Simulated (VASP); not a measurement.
# Sc (P-1) in VASP: single point with PBEsol

Aim: the single point of Sc with PBEsol.

Everything below comes from runs of VASP 6.6.1. Logs are shortened: lines on timing, memory, paths and dates and some standing lists are left out, and cuts for length are marked.

**1. The cell of the first run**

The typed cell holds 2 atoms: a = 3.207 Å, b = 3.246 Å, c = 5.306 Å, α = 90.26°, β = 89.15°, γ = 119.00°.

**2. Single point, PBEsol (atoms moved at random and the cell strained at random)**

The input, INCAR:

```
SYSTEM = Sc
ALGO     = Fast           ! electronic algorithm
EDIFF    = 1E-6           ! SCF threshold, eV
ENCUT    = 520            ! plane-wave cutoff, eV
GGA      = PS             ! functional
ISIF     = 2              ! what is computed and relaxed
ISMEAR   = 0              ! smearing method
LASPH    = .TRUE.         ! aspherical terms in the spheres
LCHARG   = .FALSE.        ! write CHGCAR
LREAL    = .FALSE.        ! projectors in reciprocal space
LWAVE    = .FALSE.        ! write WAVECAR
NBANDS   = 18             ! bands
NELM     = 100            ! most SCF steps
PREC     = Accurate       ! precision mode
SIGMA    = 0.1            ! smearing width, eV
```

The input, KPOINTS:

```
k-points
0
G
  14 14 8
  0 0 0
```

The input, POSCAR:

```
Sc
1.0
    3.2064236904      0.0168417813      0.0243196645
   -1.5886264347      2.8308627916     -0.0076896475
    0.0387198000      0.0082180800      5.3062983600
Sc
2
Direct
    0.3637196775      0.6983713967      0.2292634776
    0.6362803225      0.3016286033      0.7707365224
```

Potentials or basis: VASP PAW PBE potentials, release 64 (Sc_sv).

The run is started by

```bash
$ cat potpaw_PBE.64/Sc_sv/POTCAR > POTCAR
$ mpirun -np 1 vasp_std > vasp.out
```

OUTCAR:

```text
SYSTEM = Sc
   EDIFF = 1E-6
   ENCUT = 520
   GGA = PS
   ISIF = 2
   ISMEAR = 0
   LASPH = .TRUE.
   LREAL = .FALSE.
   NELM = 100
   PREC = Accurate

 ion  position               nearest neighbor table
   1  0.364  0.698  0.229-   2 2.97   2 3.06   2 3.20   2 3.35
   2  0.636  0.302  0.771-   1 2.97   1 3.06   1 3.20   1 3.35

  LATTYP: Found a triclinic cell.
 ALAT       =     3.2065601466
 B/A-ratio  =     1.0123507166
 C/A-ratio  =     1.6548718088
 COS(alpha) =     0.0045891374
 COS(beta)  =     0.0148887077
 COS(gamma) =     0.4848026476

  Lattice vectors:

 A1 = (  -3.2064236904,  -0.0168417813,  -0.0243196645)
 A2 = (  -1.5886264347,   2.8308627916,  -0.0076896475)
 A3 = (  -0.0387198000,  -0.0082180800,  -5.3062983600)

Analysis of symmetry for initial positions (statically):
=====================================================================
 Subroutine PRICEL returns:
 Original cell was already a primitive cell.

 Routine SETGRP: Setting up the symmetry group for a
 triclinic supercell.

 Subroutine GETGRP returns: Found  2 space group operations
 (whereof  2 operations were pure point group operations)
 out of a pool of  2 trial point group operations.

The static configuration has the point symmetry S_2 .

Analysis of symmetry for dynamics (positions and initial velocities):
=====================================================================
 Subroutine PRICEL returns:
 Original cell was already a primitive cell.

 Routine SETGRP: Setting up the symmetry group for a
 triclinic supercell.

 Subroutine GETGRP returns: Found  2 space group operations
 (whereof  2 operations were pure point group operations)
 out of a pool of  2 trial point group operations.

The dynamic configuration has the point symmetry S_2 .

 Subroutine INISYM returns: Found  2 space group operations
 (whereof  2 operations are pure point group operations),
 and found     1 'primitive' translations

----------------------------------------------------------------------------------------

                                     Primitive cell

  volume of cell :      48.3042

[... 80 lines left out ...]
   ISTART =      0    job   : 0-new  1-cont  2-samecut
   ICHARG =      2    charge: 1-file 2-atom 10-const
   ISPIN  =      1    spin polarized calculation?
   LNONCOLLINEAR =      F non collinear calculations
   LSORBIT =      F    spin-orbit coupling
   LASPH  =      T    aspherical Exc in radial PAW
   ENCUT  =  520.0 eV  38.22 Ry    6.18 a.u.   5.96  6.04  9.87*2*pi/ulx,y,z
   NELM   =    100;   NELMIN=  2; NELMDL= -5     # of ELM steps
   EDIFF  = 0.1E-05   stopping-criterion for ELM
   LREAL  =      F    real-space projection
   EDIFFG = 0.1E-04   stopping-criterion for IOM
   NSW    =      0    number of steps for IOM
   IBRION =     -1    ionic relax: 0-MD 1-quasi-New 2-CG
   NFREE  =      0    steps in history (QN), initial steepest desc. (CG)
   ISIF   =      2    stress and relaxation
   ISYM   =      2    0-nonsym 1-usesym 2-fastsym
   POTIM  = 0.5000    time-step for ionic-motion
   TEBEG  =    0.0;   TEEND  =   0.0 temperature during run
   PSTRESS=    0.0 pullay stress
   NELECT =      22.0000    total number of electrons
   NUPDOWN=      -1.0000    fix difference up-down
   EMIN   =  10.00;   EMAX   =-10.00  energy-range for DOS
   EFERMI =   0.00;   METHOD = LEGACY
   ISMEAR =     0;   SIGMA  =   0.10  broadening in eV -4-tet -1-fermi 0-gaus
   EFERMI_NEDOS =   21; number of points for ismear=-14 and -15
   IALGO  =     68    algorithm
   IMIX   =      4    mixing-type and parameters
     AMIX     =   0.40;   BMIX     =  1.00
     AMIX_MAG =   1.60;   BMIX_MAG =  1.00
  volume/ion in A,a.u.               =      24.15       162.99
  Fermi-wavevector in a.u.,A,eV,Ry     =   1.259566  2.380234 21.585724  1.586506
  Thomas-Fermi vector in A             =   2.393119
   LORBIT       =      0    0 simple, 1 ext, 2 COOP (PROOUT), +10 PAW based schemes
   GGA     = PS    functional components
   LHFCALC =     F    Hartree Fock is set to
   AEXX    =    0.0000 exact exchange contribution
   IVDW    =     0    specifies the selected vdW correction
   LEPSILON=     F    determine dielectric tensor
   LRPA    =     F    only Hartree local field effects (RPA)
 non-spin polarized calculation
 RMM-DIIS sequential band-by-band and
 Gauss-broadening in eV      SIGMA  =   0.10
  energy-cutoff  :      520.00
  volume of cell :       48.30
 maximum number of plane-waves:      1321
   NGX = 11   NGY = 13   NGZ = 19

 number of electron      21.9999995 magnetization

 Free energy of the ion-electron system (eV)
  ---------------------------------------------------
  ext. energy  EPLUGINS =         0.00000000
  ---------------------------------------------------
  free energy    TOTEN  =       -13.08609028 eV

  energy without entropy =      -13.06288430  energy(sigma->0) =      -13.07448729

 E-fermi :   3.6771     XC(G=0): -10.0549

 val. band max:        3.6765742448   @ k =   0.2857   0.1429   0.5000
 cond. band min:       3.6780235059   @ k =   0.2143   0.4286   0.3750
 fundamental gap:      0.0014492611
 Fermi energy:         3.6771307410

 k-point     1 :       0.0000    0.0000    0.0000
  band No.  band energies     occupation
      1     -45.4273      2.00000
      2     -45.3444      2.00000
      3     -24.3679      2.00000
      4     -23.9900      2.00000
      5     -23.9519      2.00000
      6     -23.9194      2.00000
[... 481 lines left out ...]
      5     -24.0200      2.00000
      6     -23.9757      2.00000
[... 10 lines left out ...]
     17       6.1353      0.00000
     18       6.4745      0.00000

 [... further k-points ...]

------------------------ aborting loop because EDIFF is reached ----------------------------------------

  FORCE on cell =-STRESS in cart. coord.  units (eV):
  Direction    XX          YY          ZZ          XY          YZ          ZX
  --------------------------------------------------------------------------------------
  -------------------------------------------------------------------------------------
  Total        0.0677528      0.0990527     -0.4528044     -0.2982875     -0.1862706     -0.2077688
  in kB        2.2472611      3.2854298    -15.0188472     -9.8937518     -6.1783174     -6.8913802
  external PRESSURE =      -3.1620521 kB  Pullay stress =       0.0000000 kB

 VOLUME and BASIS-vectors are now :
 -----------------------------------------------------------------------------
  energy-cutoff  :      520.00
  volume of cell :       48.30
      direct lattice vectors                 reciprocal lattice vectors
     3.206423690  0.016841781  0.024319665     0.310976602  0.174507265 -0.002539448
    -1.588626435  2.830862792 -0.007689647    -0.001845962  0.352211830 -0.000532015
     0.038719800  0.008218080  5.306298360    -0.001427934 -0.000289387  0.188466158

 POSITION                                       TOTAL-FORCE (eV/Angst)
 -----------------------------------------------------------------------------------
      0.06567      1.98500      1.22002        -0.138997     -0.220008      0.775860
      1.59085      0.87092      4.10291         0.138997      0.220008     -0.775860
 -----------------------------------------------------------------------------------
    total drift:                               -0.000000      0.000000      0.000000

  FREE ENERGIE OF THE ION-ELECTRON SYSTEM (eV)
  ---------------------------------------------------
  free  energy   TOTEN  =       -13.0860902820 eV

  energy  without entropy=      -13.0628842972  energy(sigma->0) =      -13.07448729
```

OSZICAR:

```text
N       E                     dE             d eps       ncg     rms          rms(c)
DAV:   1     0.355914469798E+03    0.35591E+03   -0.10976E+04 28400   0.130E+03
DAV:   2     0.559254537322E+01   -0.35032E+03   -0.34354E+03 34376   0.541E+02
DAV:   3    -0.142101039463E+02   -0.19803E+02   -0.19131E+02 46630   0.155E+02
DAV:   4    -0.145987028709E+02   -0.38860E+00   -0.38598E+00 43292   0.202E+01
DAV:   5    -0.146031592831E+02   -0.44564E-02   -0.44543E-02 48646   0.229E+00    0.820E+00
RMM:   6    -0.131893477409E+02    0.14138E+01   -0.19015E+00 29552   0.179E+01    0.274E+00
RMM:   7    -0.131037135714E+02    0.85634E-01   -0.36054E+00 37651   0.142E+01    0.141E+00
RMM:   8    -0.130784586552E+02    0.25255E-01   -0.18716E-01 31856   0.557E+00    0.555E-01
RMM:   9    -0.130830692562E+02   -0.46106E-02   -0.98868E-02 37150   0.209E+00    0.123E-01
RMM:  10    -0.130856300743E+02   -0.25608E-02   -0.25762E-02 43496   0.110E+00    0.730E-02
RMM:  11    -0.130860569165E+02   -0.42684E-03   -0.49937E-03 46037   0.457E-01    0.559E-02
RMM:  12    -0.130860833630E+02   -0.26446E-04   -0.94488E-04 45961   0.194E-01    0.308E-02
RMM:  13    -0.130860766551E+02    0.67079E-05   -0.31363E-04 38285   0.197E-01    0.966E-03
RMM:  14    -0.130860880719E+02   -0.11417E-04   -0.12881E-04 41646   0.922E-02    0.419E-03
RMM:  15    -0.130860901913E+02   -0.21194E-05   -0.27740E-05 39560   0.355E-02    0.153E-03
RMM:  16    -0.130860902820E+02   -0.90703E-07   -0.73160E-06 34878   0.237E-02
   1 F= -.13086090E+02 E0= -.13074487E+02  d E =-.232060E-01
```

stdout:

```text
POSCAR found type information on POSCAR Sc
 POSCAR found :  1 types and       2 ions
 scaLAPACK will be used
 -----------------------------------------------------------------------------
|                                                                             |
|                                                                             |
|     You enforced a specific xc type in the INCAR file but a different       |
|     I HOPE YOU KNOW WHAT YOU ARE DOING!                                     |
|                                                                             |
 -----------------------------------------------------------------------------

 LDA part: xc-table for (Slater+PW92), standard interpolation
 POSCAR, INCAR and KPOINTS ok, starting setup
 FFT: planning ... GRIDC
 FFT: planning ... GRID_SOFT
 FFT: planning ... GRID
 WAVECAR not read
 entering main loop
```

It took 13 min on 1 thread of Intel Xeon (Emerald Rapids), shared host; peak memory 0.61 GiB.

Results:

```yaml
Free_energy: -13.0861 eV
Pressure: -0.3 GPa
Largest_force: 0.818 eV/Å
Band_gap_on_the_k_mesh: zero (bands 11 and 12 overlap by 0.73 eV)
```

Forces in eV/Å, atoms in the order of the input:
```
Sc  -0.139 -0.220  0.776
Sc   0.139  0.220 -0.776
```

Levels at points of the mesh, in eV from the Fermi level:
| k point | band 8 | band 9 | band 10 | band 11 | band 12 | band 13 | band 14 | band 15 |
| --- | --- | --- | --- | --- | --- | --- | --- | --- |
| (0.00, 0.00, 0.00) | -27.57 | -5.14 | -1.76 | 0.29 | 1.49 | 1.61 | 1.83 | 2.05 |
| (0.50, 0.00, 0.00) | -27.62 | -1.64 | -1.11 | -0.81 | -0.17 | 1.43 | 1.50 | 2.09 |
| (0.00, 0.50, 0.00) | -27.63 | -1.46 | -1.19 | -0.48 | -0.16 | 0.79 | 1.50 | 1.79 |
| (0.50, 0.50, 0.00) | -27.64 | -1.51 | -1.10 | -0.66 | -0.09 | 1.24 | 1.45 | 1.88 |
| (0.00, 0.00, 0.50) | -27.58 | -3.76 | -3.58 | 0.34 | 1.31 | 1.52 | 1.66 | 1.70 |
| (0.50, 0.00, 0.50) | -27.64 | -1.46 | -1.39 | -0.25 | 0.04 | 1.27 | 1.74 | 2.21 |
| (0.00, 0.50, 0.50) | -27.64 | -1.60 | -1.51 | 0.01 | 0.29 | 1.05 | 1.23 | 2.39 |
| (0.50, 0.50, 0.50) | -27.64 | -1.53 | -1.41 | -0.07 | 0.14 | 1.36 | 1.45 | 2.36 |

Caveat: the cell differs from its parent crystal (atoms moved at random and the cell strained at random); the PAW data sets were made with another functional, which shifts forces and pressure a little.
